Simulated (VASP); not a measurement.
# Sn (Fd-3m) in VASP: single point with LDA

Aim: the single point of Sn with LDA.

Program: VASP 6.6.1. These are calculated values, not measurements. Logs are shortened: lines on timing, memory, paths and dates and some standing lists are left out, and cuts for length are marked.

**1. The cell of the first run**

It takes space group Fd-3m (No. 227, cubic). Conventional cell: a = 6.476 Å, b = 6.476 Å, c = 6.476 Å, α = 90.00°, β = 90.00°, γ = 90.00°. Sn (site symmetry -43m) has 4 Sn at 2.80 Å within 3.7 Å.

This isn't the form of Sn at room conditions, which is tetragonal (white tin).

**2. Single point, LDA**

Contents of INCAR:

```
SYSTEM = Sn
PREC = Accurate
ENCUT = 500
EDIFF = 1E-6
ISMEAR = 0
SIGMA = 0.05
LREAL = .False.
LASPH = .True.
NELM = 120
ALGO = Normal
ISIF = 2
LWAVE = .False.
LCHARG = .False.
NBANDS = 21
GGA_COMPAT = .False.
```

Contents of KPOINTS:

```
Automatic mesh
0
Gamma
  6 6 6
  0 0 0
```

Contents of POSCAR:

```
Sn
1.0
    0.0000000000      3.2379111679      3.2379111679
    3.2379111679      0.0000000000      3.2379111679
    3.2379111679      3.2379111679      0.0000000000
Sn
2
Direct
    0.0000000000      0.0000000000      0.0000000000
    0.2500000000      0.2500000000      0.2500000000
```

Potentials or basis: VASP PAW LDA potentials, release 64 (Sn_d).

Started as:

```
> cat potpaw_LDA.64/Sn_d/POTCAR > POTCAR
> mpirun -np 1 vasp_std > vasp.out
```

OUTCAR:

```text
SYSTEM = Sn
   PREC = Accurate
   ENCUT = 500
   EDIFF = 1E-6
   ISMEAR = 0
   LREAL = .False.
   LASPH = .True.
   NELM = 120
   ISIF = 2

 ion  position               nearest neighbor table
   1  0.000  0.000  0.000-   2 2.80   2 2.80   2 2.80   2 2.80
   2  0.250  0.250  0.250-   1 2.80   1 2.80   1 2.80   1 2.80

  LATTYP: Found a face centered cubic cell.
 ALAT       =     6.4758223358

  Lattice vectors:

 A1 = (   0.0000000000,   3.2379111679,   3.2379111679)
 A2 = (   3.2379111679,   0.0000000000,   3.2379111679)
 A3 = (   3.2379111679,   3.2379111679,   0.0000000000)

Analysis of symmetry for initial positions (statically):
=====================================================================
 Subroutine PRICEL returns:
 Original cell was already a primitive cell.

 Routine SETGRP: Setting up the symmetry group for a
 face centered cubic supercell.

 Subroutine GETGRP returns: Found 48 space group operations
 (whereof 24 operations were pure point group operations)
 out of a pool of 48 trial point group operations.

The static configuration has the point symmetry T_d .
 The point group associated with its full space group is O_h .

Analysis of symmetry for dynamics (positions and initial velocities):
=====================================================================
 Subroutine PRICEL returns:
 Original cell was already a primitive cell.

 Routine SETGRP: Setting up the symmetry group for a
 face centered cubic supercell.

 Subroutine GETGRP returns: Found 48 space group operations
 (whereof 24 operations were pure point group operations)
 out of a pool of 48 trial point group operations.

The dynamic configuration has the point symmetry T_d .
 The point group associated with its full space group is O_h .

 Subroutine INISYM returns: Found 48 space group operations
 (whereof 24 operations are pure point group operations),
 and found     1 'primitive' translations

----------------------------------------------------------------------------------------

                                     Primitive cell

  volume of cell :      67.8930

  direct lattice vectors                    reciprocal lattice vectors
     0.000000000  3.237911168  3.237911168    -0.154420543  0.154420543  0.154420543
     3.237911168  0.000000000  3.237911168     0.154420543 -0.154420543  0.154420543
     3.237911168  3.237911168  0.000000000     0.154420543  0.154420543 -0.154420543

  length of vectors
     4.579097887  4.579097887  4.579097887     0.267464226  0.267464226  0.267464226

  position of ions in fractional coordinates (direct lattice)
     0.000000000  0.000000000  0.000000000
     0.250000000  0.250000000  0.250000000

  ion indices of the primitive-cell ions
   primitive index   ion index
                 1           1
                 2           2

----------------------------------------------------------------------------------------

 KPOINTS: Automatic mesh

Automatic generation of k-mesh.
 Grid dimensions read from file:
 generate k-points for:    6    6    6

 Generating k-lattice:

  Cartesian coordinates                     Fractional coordinates (reciprocal lattice)
    -0.025736757  0.025736757  0.025736757     0.166666667  0.000000000  0.000000000
     0.025736757 -0.025736757  0.025736757     0.000000000  0.166666667  0.000000000
     0.025736757  0.025736757 -0.025736757     0.000000000  0.000000000  0.166666667

  Length of vectors
     0.044577371  0.044577371  0.044577371

  Shift w.r.t. Gamma in fractional coordinates (k-lattice)
     0.000000000  0.000000000  0.000000000

 Subroutine IBZKPT returns following result:
 ===========================================

 Found     16 irreducible k-points:

 Following reciprocal coordinates:
            Coordinates               Weight
  0.000000  0.000000  0.000000      1.000000
  0.166667  0.000000  0.000000      8.000000
  0.333333  0.000000  0.000000      8.000000
  0.500000  0.000000  0.000000      4.000000
  0.166667  0.166667  0.000000      6.000000
  0.333333  0.166667  0.000000     24.000000
[... 8 lines left out ...]
 -0.333333  0.333333  0.166667     24.000000
 -0.333333  0.500000  0.166667     12.000000
   k-points           NKPTS =     16   k-points in BZ     NKDIM =     16   number of bands    NBANDS=     21
   number of dos      NEDOS =    301   number of ions     NIONS =      2
   total plane-waves  NPLWV =  46656
   dimension x,y,z NGX =    36 NGY =   36 NGZ =   36
   dimension x,y,z NGXF=    72 NGYF=   72 NGZF=   72
   ions per type =               2
   NGX,Y,Z   is equivalent  to a cutoff of  13.07, 13.07, 13.07 a.u.
   NGXF,Y,Z  is equivalent  to a cutoff of  26.14, 26.14, 26.14 a.u.
 SYSTEM =  Sn
   PREC   = accura    normal or accurate (medium, high low for compatibility)
   ISTART =      0    job   : 0-new  1-cont  2-samecut
   ICHARG =      2    charge: 1-file 2-atom 10-const
   ISPIN  =      1    spin polarized calculation?
   LNONCOLLINEAR =      F non collinear calculations
   LSORBIT =      F    spin-orbit coupling
   LASPH  =      T    aspherical Exc in radial PAW
   ENCUT  =  500.0 eV  36.75 Ry    6.06 a.u.   8.35  8.35  8.35*2*pi/ulx,y,z
   NELM   =    120;   NELMIN=  2; NELMDL= -5     # of ELM steps
   EDIFF  = 0.1E-05   stopping-criterion for ELM
   LREAL  =      F    real-space projection
   EDIFFG = 0.1E-04   stopping-criterion for IOM
   NSW    =      0    number of steps for IOM
   IBRION =     -1    ionic relax: 0-MD 1-quasi-New 2-CG
   NFREE  =      0    steps in history (QN), initial steepest desc. (CG)
   ISIF   =      2    stress and relaxation
   ISYM   =      2    0-nonsym 1-usesym 2-fastsym
   POTIM  = 0.5000    time-step for ionic-motion
   TEBEG  =    0.0;   TEEND  =   0.0 temperature during run
   PSTRESS=    0.0 pullay stress
   NELECT =      28.0000    total number of electrons
   NUPDOWN=      -1.0000    fix difference up-down
   EMIN   =  10.00;   EMAX   =-10.00  energy-range for DOS
   EFERMI =   0.00;   METHOD = LEGACY
   ISMEAR =     0;   SIGMA  =   0.05  broadening in eV -4-tet -1-fermi 0-gaus
   EFERMI_NEDOS =   21; number of points for ismear=-14 and -15
   IALGO  =     38    algorithm
   IMIX   =      4    mixing-type and parameters
     AMIX     =   0.40;   BMIX     =  1.00
     AMIX_MAG =   1.60;   BMIX_MAG =  1.00
  volume/ion in A,a.u.               =      33.95       229.08
  Fermi-wavevector in a.u.,A,eV,Ry     =   1.218576  2.302775 20.203661  1.484927
  Thomas-Fermi vector in A             =   2.353858
   LORBIT       =      0    0 simple, 1 ext, 2 COOP (PROOUT), +10 PAW based schemes
   GGA     = CA    functional components
   LHFCALC =     F    Hartree Fock is set to
   AEXX    =    0.0000 exact exchange contribution
   IVDW    =     0    specifies the selected vdW correction
   LEPSILON=     F    determine dielectric tensor
   LRPA    =     F    only Hartree local field effects (RPA)
 non-spin polarized calculation
 Gauss-broadening in eV      SIGMA  =   0.05
  energy-cutoff  :      500.00
  volume of cell :       67.89
 maximum number of plane-waves:      1759
 NGX is ok and might be reduce to    36

 number of electron      28.0000006 magnetization

 Free energy of the ion-electron system (eV)
  ---------------------------------------------------
  ext. energy  EPLUGINS =         0.00000000
  ---------------------------------------------------
  free energy    TOTEN  =        -8.90659830 eV

  energy without entropy =       -8.90607589  energy(sigma->0) =       -8.90633710

 E-fermi :   5.3508     XC(G=0):  -9.2183

 val. band max:        5.0795309479   @ k =   0.1667   0.0000   0.0000
 cond. band min:       5.3507720196   @ k =   0.5000   0.0000   0.0000
 fundamental gap:      0.2712410717
 Fermi energy:         5.3507719250

 k-point     1 :       0.0000    0.0000    0.0000
  band No.  band energies     occupation
      1     -16.1827      2.00000
      2     -16.1827      2.00000
      3     -16.1827      2.00000
      4     -16.1205      2.00000
      5     -16.1205      2.00000
      6     -15.8029      2.00000
[... 13 lines left out ...]
     20      13.4930      0.00000
     21      13.4930      0.00000

 k-point     2 :       0.1667    0.0000    0.0000
  band No.  band energies     occupation
      1     -16.1993      2.00000
      2     -16.1993      2.00000
      3     -16.1761      2.00000
      4     -16.0962      2.00000
      5     -16.0962      2.00000
      6     -15.8333      2.00000
[... 13 lines left out ...]
     20      12.3706      0.00000
     21      12.3706      0.00000

 k-point     3 :       0.3333    0.0000    0.0000
  band No.  band energies     occupation
      1     -16.2154      2.00000
      2     -16.2154      2.00000
      3     -16.1624      2.00000
      4     -16.0673      2.00000
      5     -16.0673      2.00000
      6     -15.8571      2.00000
[... 13 lines left out ...]
     20      12.7889      0.00000
     21      12.7889      0.00000

 k-point     4 :       0.5000    0.0000    0.0000
  band No.  band energies     occupation
      1     -16.2198      2.00000
      2     -16.2198      2.00000
      3     -16.1552      2.00000
      4     -16.0582      2.00000
      5     -16.0582      2.00000
      6     -15.8634      2.00000
[... 13 lines left out ...]
     20      14.2264      0.00000
     21      14.2269      0.00000

 k-point     5 :       0.1667    0.1667    0.0000
  band No.  band energies     occupation
      1     -16.1975      2.00000
      2     -16.1975      2.00000
      3     -16.1917      2.00000
      4     -16.0980      2.00000
      5     -16.0684      2.00000
      6     -15.8818      2.00000
[... 13 lines left out ...]
     20      11.9169      0.00000
     21      13.8004      0.00000
[... 190 lines left out ...]
     20      14.6742      0.00000
     21      15.8865      0.00000

 k-point    14 :       0.5000    0.3333    0.1667
  band No.  band energies     occupation
      1     -16.2417      2.00000
      2     -16.2359      2.00000
      3     -16.1213      2.00000
      4     -16.0376      2.00000
      5     -15.9894      2.00000
      6     -15.9615      2.00000
[... 13 lines left out ...]
     20      13.4536      0.00000
     21      15.1889      0.00000

 k-point    15 :      -0.3333    0.3333    0.1667
  band No.  band energies     occupation
      1     -16.2559      2.00000
      2     -16.2408      2.00000
      3     -16.0876      2.00000
      4     -16.0104      2.00000
      5     -15.9797      2.00000
      6     -15.9665      2.00000
[... 13 lines left out ...]
     20      14.7707      0.00000
     21      15.0929      0.00000

 k-point    16 :      -0.3333    0.5000    0.1667
  band No.  band energies     occupation
      1     -16.2495      2.00000
      2     -16.2495      2.00000
      3     -16.0553      2.00000
      4     -16.0553      2.00000
      5     -15.9589      2.00000
      6     -15.9589      2.00000
[... 13 lines left out ...]
     20      14.4745      0.00000
     21      15.6891      0.00000

------------------------ aborting loop because EDIFF is reached ----------------------------------------

  FORCE on cell =-STRESS in cart. coord.  units (eV):
  Direction    XX          YY          ZZ          XY          YZ          ZX
  --------------------------------------------------------------------------------------
  -------------------------------------------------------------------------------------
  Total        0.0173307      0.0173307      0.0173307     -0.0000000      0.0000000     -0.0000000
  in kB        0.4089808      0.4089808      0.4089808     -0.0000000      0.0000000     -0.0000000
  external PRESSURE =       0.4089808 kB  Pullay stress =       0.0000000 kB

 VOLUME and BASIS-vectors are now :
 -----------------------------------------------------------------------------
  energy-cutoff  :      500.00
  volume of cell :       67.89
      direct lattice vectors                 reciprocal lattice vectors
     0.000000000  3.237911168  3.237911168    -0.154420543  0.154420543  0.154420543
     3.237911168  0.000000000  3.237911168     0.154420543 -0.154420543  0.154420543
     3.237911168  3.237911168  0.000000000     0.154420543  0.154420543 -0.154420543

 POSITION                                       TOTAL-FORCE (eV/Angst)
 -----------------------------------------------------------------------------------
      0.00000      0.00000      0.00000        -0.000000     -0.000000     -0.000000
      1.61896      1.61896      1.61896         0.000000      0.000000      0.000000
 -----------------------------------------------------------------------------------
    total drift:                                0.000000      0.000000      0.000000

  FREE ENERGIE OF THE ION-ELECTRON SYSTEM (eV)
  ---------------------------------------------------
  free  energy   TOTEN  =        -8.9065982988 eV

  energy  without entropy=       -8.9060758939  energy(sigma->0) =       -8.90633710
```

It took 29 s on 1 thread of Intel Xeon 8481C, shared host; peak memory 0.17 GiB.

What came out:

```
Free energy            : -8.9066 eV
Pressure               : 0.0 GPa
Band gap on the k mesh : zero (bands 14 and 15 overlap by 0.18 eV)
```

Levels at points of the mesh, in eV from the Fermi level:
```
           k point  band 11  band 12  band 13  band 14  band 15  band 16  band 17  band 18
(0.00, 0.00, 0.00)   -10.60    -0.66     0.18     0.18     0.18     2.24     2.24     2.24
(0.50, 0.00, 0.00)    -8.97    -6.27    -1.04    -1.04     0.00     3.31     3.31     5.61
(0.50, 0.50, 0.00)    -7.49    -7.49    -2.39    -2.39     0.84     0.84     7.78     7.78
```

Caveat: spin-orbit coupling is left out, which moves the levels of the heavy elements.

The gap in the log of VASP goes by the Fermi energy; the results here count the filled bands.